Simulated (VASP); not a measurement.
# C (C2/m) in VASP: a series of runs, part 2 of 2

VASP 6.6.1. Earlier steps stand in the parts before.

### 3 Single point, r2SCAN (atom 1 (C) moved by (+0.000, -0.600) A along [1 1 0] and z)

POSCAR reads:

```
C
1.0
    0.0000000000      2.1270000000      3.3480000000
    1.2280000000      0.0000000000      3.3480000000
    1.2280000000      2.1270000000      0.0000000000
C
2
Direct
    0.0770642652      0.7437242652      0.2562757348
    0.8333300000      0.1666700000      0.8333300000
```

INCAR.step1 reads:

```
PREC = Accurate
ENCUT = 520
ISMEAR = 0
SIGMA = 0.05
LREAL = False
LASPH = True
NELM = 80
NBANDS = 11
GGA = PE
ALGO = Normal
EDIFF = 1E-4
LWAVE = True
LCHARG = False
```

INCAR.step2 reads:

```
PREC = Accurate
ENCUT = 520
EDIFF = 1E-7
ISMEAR = 0
SIGMA = 0.05
LREAL = False
LASPH = True
NELM = 80
ALGO = Normal
ISIF = 2
LWAVE = False
LCHARG = True
METAGGA = R2SCAN
LMIXTAU = True
LELF = True
LVHAR = True
NBANDS = 11
ISTART = 1
```

KPOINTS reads:

```
regular mesh
0
Gamma
  14 14 14
```

Potentials or basis: VASP PAW PBE potentials, release 64 (C).

Started as:

```sh
$ cat potpaw_PBE.64/C/POTCAR > POTCAR
$ cp INCAR.step1 INCAR
$ mpirun -np 1 vasp_std > vasp.out
$ cp INCAR.step2 INCAR
$ mpirun -np 1 vasp_std > vasp.out
```

OUTCAR:

```text
PREC = Accurate
   ENCUT = 520
   EDIFF = 1E-7
   ISMEAR = 0
   LREAL = False
   LASPH = True
   NELM = 80
   ISIF = 2
   METAGGA = R2SCAN
   ISTART = 1

 ion  position               nearest neighbor table
   1  0.077  0.744  0.256-   2 1.54   2 1.54   2 1.54
   2  0.833  0.167  0.833-   1 1.54   1 1.54   1 1.54

  LATTYP: Found a face centered orthorhombic cell.
 ALAT       =     2.4560000000
 B/A-ratio  =     1.7320846906
 C/A-ratio  =     2.7263843648

  Lattice vectors:

 A1 = (   0.0000000000,   2.1270000000,   3.3480000000)
 A2 = (   1.2280000000,   0.0000000000,   3.3480000000)
 A3 = (   1.2280000000,   2.1270000000,   0.0000000000)

Analysis of symmetry for initial positions (statically):
=====================================================================
 Subroutine PRICEL returns:
 Original cell was already a primitive cell.

 Routine SETGRP: Setting up the symmetry group for a
 face centered orthorhombic supercell.

 Subroutine GETGRP returns: Found  4 space group operations
 (whereof  2 operations were pure point group operations)
 out of a pool of  8 trial point group operations.
[... 175 lines left out ...]
      1     -15.2528      2.00000
      2      -1.2947      2.00000
      3       4.2162      0.00000
      4       4.2995      0.00000
      5       4.3434      0.00000
      6      13.1919      0.00000
      7      13.2258      0.00000
      8      17.5263      0.00000
      9      20.7177      0.00000
     10      29.2000      0.00000
     11      30.3188      0.00000
[... 309 lines left out ...]
 k-point    24 :      -0.0714   -0.0714    0.2857
  band No.  band energies     occupation
      1     -12.9558      2.00000
      2      -2.2530      2.00000
      3      -0.7877      2.00000
      4       1.7102      2.00000
      5       7.3115      0.00000
      6      12.5386      0.00000
      7      15.5487      0.00000
      8      16.6043      0.00000
      9      21.9404      0.00000
     10      24.3473      0.00000
     11      28.1574      0.00000

 [... further k-points ...]

------------------------ aborting loop because EDIFF is reached ----------------------------------------

  FORCE on cell =-STRESS in cart. coord.  units (eV):
  Direction    XX          YY          ZZ          XY          YZ          ZX
  --------------------------------------------------------------------------------------
  -------------------------------------------------------------------------------------
  Total        1.1392592      1.0045291     -6.6558104      0.0000000      0.2895157      0.0000000
  in kB      104.3642655     92.0220277   -609.7196972      0.0000000     26.5217022      0.0000000
  external PRESSURE =    -137.7778014 kB  Pullay stress =       0.0000000 kB

 VOLUME and BASIS-vectors are now :
 -----------------------------------------------------------------------------
  energy-cutoff  :      520.00
  volume of cell :       17.49
      direct lattice vectors                 reciprocal lattice vectors
     0.000000000  2.127000000  3.348000000    -0.407166124  0.235072873  0.149342891
     1.228000000  0.000000000  3.348000000     0.407166124 -0.235072873  0.149342891
     1.228000000  2.127000000  0.000000000     0.407166124  0.235072873 -0.149342891

 POSITION                                       TOTAL-FORCE (eV/Angst)
 -----------------------------------------------------------------------------------
      1.22800      0.70901      2.74800         0.000000      0.232798      9.900837
      1.22800      3.54499      3.34800         0.000000     -0.232798     -9.900837
 -----------------------------------------------------------------------------------
    total drift:                               -0.000000     -0.000000      0.000008

  FREE ENERGIE OF THE ION-ELECTRON SYSTEM (eV)
  ---------------------------------------------------
  free  energy   TOTEN  =       -16.7705893623 eV

  energy  without entropy=      -16.7701813670  energy(sigma->0) =      -16.77038536
```

OUTCAR.step1:

```text
PREC = Accurate
   ENCUT = 520
   ISMEAR = 0
   LREAL = False
   LASPH = True
[... 562 lines left out ...]
      1.22800      0.70901      2.74800         0.000000      0.238169      9.446553
      1.22800      3.54499      3.34800         0.000000     -0.238169     -9.446553
 -----------------------------------------------------------------------------------
    total drift:                               -0.000001     -0.000000      0.000003

  FREE ENERGIE OF THE ION-ELECTRON SYSTEM (eV)
  ---------------------------------------------------
  free  energy   TOTEN  =       -15.4430089671 eV

  energy  without entropy=      -15.4425292525  energy(sigma->0) =      -15.44276911
```

It took 9.5 min on 1 thread of Intel Xeon Platinum 8559C (Emerald Rapids), shared host; peak memory 0.23 GiB.

What came out:

```
Free energy            : -16.7706 eV
Pressure               : -13.8 GPa
Largest force          : 9.904 eV/Å
Band gap on the k mesh : zero (bands 4 and 5 overlap by 0.70 eV)
```

Forces on the atoms (eV/Å):
```
C    0.000  0.233  9.901
C    0.000 -0.233 -9.901
```

Stress tensor (GPa, compression positive):
```
 10.44   0.00   0.00
  0.00   9.20   2.65
  0.00   2.65 -60.97
```

Caveat: the cell differs from its parent crystal (atom 1 (C) moved by (+0.000, -0.600) A along [1 1 0] and z); the stress differs along the axes, from -61 to 10 GPa; the PAW data sets were made with another functional, which shifts forces and pressure a little.

### 4 Single point, r2SCAN (atom 1 (C) moved by (+0.600, +0.000) A along [1 1 0] and z)

Edit POSCAR of step 3 so:

```diff
@@ -8,3 +8,3 @@
 Direct
-    0.0770642652      0.7437242652      0.2562757348
+    0.0936570171      0.9063429829      0.4391489297
     0.8333300000      0.1666700000      0.8333300000
```

INCAR.step1 reads:

```
SYSTEM = C
PREC = Accurate
ENCUT = 520
ISMEAR = 0
SIGMA = 0.05
LREAL = .False.
LASPH = .True.
NELM = 100
NBANDS = 11
GGA = PE
ALGO = Normal
EDIFF = 1E-4
LWAVE = .True.
LCHARG = .False.
```

INCAR.step2 reads:

```
SYSTEM = C
PREC = Accurate
ENCUT = 520
EDIFF = 1E-6
ISMEAR = 0
SIGMA = 0.05
LREAL = .False.
LASPH = .True.
NELM = 100
ALGO = Normal
ISIF = 2
LWAVE = .False.
LCHARG = .True.
METAGGA = R2SCAN
LMIXTAU = .True.
LELF = .True.
LVHAR = .True.
NBANDS = 11
ISTART = 1
```

KPOINTS reads:

```
regular mesh
0
Gamma
  14 14 14
  0 0 0
```

Started as:

```sh
$ cat potpaw_PBE.64/C/POTCAR > POTCAR
$ cp INCAR.step1 INCAR
$ mpirun -np 1 vasp_std > vasp.out
$ cp INCAR.step2 INCAR
$ mpirun -np 1 vasp_std > vasp.out
```

Wall time 8.2 min (1 thread of Intel Xeon Platinum 8559C (Emerald Rapids), shared host); peak memory 0.23 GiB.

The run converged. Its results:

```
Free energy   : -0.4035 eV
Pressure      : 292.9 GPa
Largest force : 117.284 eV/Å
```

Forces on the atoms (eV/Å):
```
C   -111.462  -36.496    0.000
C    111.462   36.496    0.000
```

Stress tensor (GPa, compression positive):
```
727.67 278.06   0.00
278.06 150.47   0.00
  0.00   0.00   0.51
```

Caveat: the cell differs from its parent crystal (atom 1 (C) moved by (+0.600, +0.000) A along [1 1 0] and z); atoms lie so close that the PAW spheres overlap strongly, which falsifies energies and pressures; the stress differs along the axes, from 1 to 728 GPa; the PAW data sets were made with another functional, which shifts forces and pressure a little.

### 5 The runs side by side

```csv
cell,gap on the mesh (eV),pressure (GPa),largest force (eV/Å)
"as given, atomic positions A",none,97.6,22.53
"as given, atomic positions B",none,-13.8,9.90
"as given, atomic positions C",-,292.9,117.28
```

Alike in all rows: task single point; level r2SCAN; potentials or basis VASP PAW PBE potentials, release 64 (C); no spin polarisation; k mesh 14 × 14 × 14; cutoff (eV) 520; smearing gaussian 0.05 eV.

Caveats: the PAW data sets were made with another functional, which shifts forces and pressure a little; the stress differs along the axes, from 0 to 191 GPa (at least some runs); the stress differs along the axes, from -61 to 10 GPa (at least some runs); atoms lie so close that the PAW spheres overlap strongly, which falsifies energies and pressures (at least some runs); the stress differs along the axes, from 1 to 728 GPa (at least some runs).

Total energies depend on the potentials used, so only differences within one code and one set of settings carry meaning.
